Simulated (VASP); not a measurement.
Set up this calculation in VASP 6.6.1, as the native input.

* Task: single point
* Functional: PBE
* Potentials or basis: VASP PAW PBE potentials, release 64 (Ra_sv, Se)
* Cutoff: 500 eV
* k mesh: 8 × 8 × 8
* Occupations: gaussian, width 0.05 eV
* Spin: no spin polarisation
* Dipole correction: no
* Further INCAR settings: ALGO = Normal; EDIFF = 1e-06; NBANDS = 15

The structure of RaSe lies in POSCAR:

```
RaSe
1.0
    0.0000000000      3.7392635411      3.7392635411
    3.7392635411      0.0000000000      3.7392635411
    3.7392635411      3.7392635411      0.0000000000
Ra Se
1 1
Direct
    0.0000000000      0.0000000000      0.0000000000
    0.2500000000      0.2500000000      0.2500000000
```

These files were run (other wordings do the same):

INCAR

```
PREC = Accurate
ENCUT = 500
EDIFF = 1E-6
ISMEAR = 0
SIGMA = 0.05
LREAL = False
LASPH = True
NELM = 120
ALGO = Normal
ISIF = 2
LWAVE = False
LCHARG = False
GGA = PE
NBANDS = 15
GGA_COMPAT = False
```

KPOINTS

```
regular mesh
0
Gamma
  8 8 8
```

Potentials or basis: VASP PAW PBE potentials, release 64 (Ra_sv, Se).

Command:

```console
$ cat potpaw_PBE.64/Ra_sv/POTCAR potpaw_PBE.64/Se/POTCAR > POTCAR
$ mpirun -np 1 vasp_std > vasp.out
```

It gave:

The pressure is 0.5 GPa and the band gap on the k mesh is 2.00 eV (least direct gap 2.65 eV).

Caveat: spin-orbit coupling is left out, which moves the levels of the heavy elements.

It took 2.8 min on 1 thread of Intel Xeon 8259CL, on a shared host, peak memory 0.28 GiB.
